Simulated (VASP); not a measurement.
# CeB (Fm-3m) in VASP: further runs, part 2 of 2

VASP 6.6.1. Earlier steps stand in the parts before.

**5. Single point, PBE+U, collinear spin, ferromagnetic start**

Contents of POSCAR:

```
CeB
1.0
    0.0000000000      2.8147235963      2.8147235963
    2.8147235963      0.0000000000      2.8147235963
    2.8147235963      2.8147235963      0.0000000000
Ce B
1 1
Direct
    0.5000000000      0.5000000000      0.5000000000
    0.0000000000      0.0000000000      0.0000000000
```

Contents of INCAR.step1:

```
SYSTEM = CeB
PREC = Accurate ; ENCUT = 420
EDIFF = 1E-6 ; ISMEAR = 0
SIGMA = 0.05 ; LREAL = .FALSE.
LASPH = .TRUE. ; NELM = 200
ALGO = Normal ; ISIF = 2
LWAVE = .FALSE. ; LCHARG = .TRUE.
ISPIN = 2 ; MAGMOM = 1.26 0
LMAXMIX = 6 ; LDAU = .TRUE.
LDAUTYPE = 2 ; LDAUL = 3 -1
LDAUU = 5 0 ; LDAUJ = 0 0
LDAUPRINT = 1 ; GGA = PE
NBANDS = 18 ; GGA_COMPAT = .FALSE.
NEDOS = 2001 ; LORBIT = 11
```

Contents of KPOINTS.step1:

```
regular mesh
0
G
  10 10 10
  0 0 0
```

Contents of INCAR.step2:

```
SYSTEM = CeB
PREC = Accurate ; ENCUT = 420
EDIFF = 1E-6 ; ISMEAR = -5
SIGMA = 0.05 ; LREAL = .FALSE.
LASPH = .TRUE. ; NELM = 200
ALGO = Normal ; ISIF = 2
LWAVE = .FALSE. ; LCHARG = .FALSE.
ISPIN = 2 ; MAGMOM = 1.26 0
LORBIT = 11 ; LMAXMIX = 6
LDAU = .TRUE. ; LDAUTYPE = 2
LDAUL = 3 -1 ; LDAUU = 5 0
LDAUJ = 0 0 ; LDAUPRINT = 1
GGA = PE ; NBANDS = 18
NEDOS = 2001 ; ICHARG = 11
GGA_COMPAT = .FALSE.
```

Contents of KPOINTS.step2:

```
regular mesh
0
G
  15 15 15
  0 0 0
```

Potentials or basis: VASP PAW PBE potentials, release 64 (Ce, B).

Launch:

```
$ cat potpaw_PBE.64/Ce/POTCAR potpaw_PBE.64/B/POTCAR > POTCAR
$ cp INCAR.step1 INCAR
$ cp KPOINTS.step1 KPOINTS
$ mpirun -np 1 vasp_std > vasp.out
$ cp INCAR.step2 INCAR
$ cp KPOINTS.step2 KPOINTS
$ mpirun -np 1 vasp_std > vasp.out
```

OUTCAR:

```text
SYSTEM = CeB
   PREC = Accurate
   ENCUT = 420
   EDIFF = 1E-6
   ISMEAR = -5
   LREAL = .FALSE.
   LASPH = .TRUE.
   NELM = 200
   ISIF = 2
   ISPIN = 2
   LORBIT = 11
   GGA = PE
   ICHARG = 11

 ion  position               nearest neighbor table
   1  0.500  0.500  0.500-
   2  0.000  0.000  0.000-

  LATTYP: Found a face centered cubic cell.
 ALAT       =     5.6294471926

  Lattice vectors:
[... 1269 lines left out ...]
  in kB     -110.0486613   -110.0486613   -110.0486613      0.0000000      0.0000000      0.0000000
  external PRESSURE =    -110.0486613 kB  Pullay stress =       0.0000000 kB

 VOLUME and BASIS-vectors are now :
 -----------------------------------------------------------------------------
  energy-cutoff  :      420.00
  volume of cell :       44.60
      direct lattice vectors                 reciprocal lattice vectors
     0.000000000  2.814723596  2.814723596    -0.177637336  0.177637336  0.177637336
     2.814723596  0.000000000  2.814723596     0.177637336 -0.177637336  0.177637336
     2.814723596  2.814723596  0.000000000     0.177637336  0.177637336 -0.177637336

 POSITION                                       TOTAL-FORCE (eV/Angst)
 -----------------------------------------------------------------------------------
      2.81472      2.81472      2.81472         0.000000     -0.000000     -0.000000
      0.00000      0.00000      0.00000        -0.000000      0.000000      0.000000
 -----------------------------------------------------------------------------------
    total drift:                                0.000000      0.000000      0.000000

  FREE ENERGIE OF THE ION-ELECTRON SYSTEM (eV)
  ---------------------------------------------------
  free  energy   TOTEN  =       -10.0451504655 eV

  energy  without entropy=      -10.0451504655  energy(sigma->0) =      -10.04515047

 total charge

# of ion       s       p       d       f       tot
--------------------------------------------------
    1        2.006   5.723   1.081   0.543   9.353
    2        0.757   0.844   0.000   0.000   1.601
--------------------------------------------------
tot          2.763   6.567   1.081   0.543  10.954

 magnetization (x)

# of ion       s       p       d       f       tot
--------------------------------------------------
    1        0.000  -0.000  -0.001  -0.003  -0.004
    2       -0.000  -0.001   0.000   0.000  -0.001
--------------------------------------------------
tot         -0.000  -0.002  -0.001  -0.003  -0.006
```

OUTCAR.step1:

```text
SYSTEM = CeB
   PREC = Accurate
   ENCUT = 420
   EDIFF = 1E-6
   ISMEAR = 0
[... 1310 lines left out ...]

 total charge

# of ion       s       p       d       f       tot
--------------------------------------------------
    1        2.006   5.723   1.081   0.544   9.354
    2        0.757   0.844   0.000   0.000   1.601
--------------------------------------------------
tot          2.763   6.567   1.081   0.544  10.955

 magnetization (x)

# of ion       s       p       d       f       tot
--------------------------------------------------
    1        0.000  -0.000  -0.001  -0.004  -0.005
    2       -0.000  -0.002   0.000   0.000  -0.002
--------------------------------------------------
tot         -0.000  -0.002  -0.001  -0.004  -0.007
```

It took 6.3 min on 1 thread of Oxide Virtual Turin-like, shared host; peak memory 0.23 GiB.

What came out:

```
Net moment                                            : -0.01 μB per cell
Valence electrons inside the program's atomic spheres : Ce 9.35; B 1.60
```

Eigenvalues of the final occupation matrices:
```tsv
site	spin	trace	eigenvalues
site 1 f	1	0.27	0.02 0.02 0.02 0.03 0.06 0.06 0.06
site 1 f	2	0.27	0.02 0.03 0.03 0.03 0.06 0.06 0.06
```

Caveat: the magnetic or orbital state may not be the lowest; the moments typed at the start vanished in this run; spin-orbit coupling is left out, which moves the levels of the heavy elements. The state reached can hang on the start; a lower one may exist.

**6. Summary**

```csv
cell,k mesh,cutoff (eV),k mesh for the DOS,occupations for the DOS,gap on the mesh (eV),pressure (GPa),moment (μB)
"a = 3.981 Å, angles 60.0°, 2 atoms",4 × 4 × 4,500,-,-,none,-6.9,0.39
"a = 3.882 Å, angles 60.0°, 2 atoms",10 × 10 × 10,500,-,-,none,-5.7,0.49
"a = 3.797 Å, angles 60.0°, 2 atoms",5 × 5 × 5,500,-,-,none,-1.2,0.15
"a = 3.981 Å, angles 60.0°, 2 atoms",10 × 10 × 10,420,15 × 15 × 15,tetrahedron,-,-,0.01
```

Alike in all rows: task single point; level PBE+U; potentials or basis VASP PAW PBE potentials, release 64 (Ce, B); spin collinear, ferromagnetic start; Ce f U = 5.0 eV; smearing gaussian 0.05 eV.

Caveats: some runs use coarse meshes; the magnetic or orbital state may not be the lowest; spin-orbit coupling is left out, which moves the levels of the heavy elements; the moments typed at the start vanished in this run (at least some runs); the cell stands under tension (at least some runs).

Absolute energies hang on the potentials; compare differences alone.
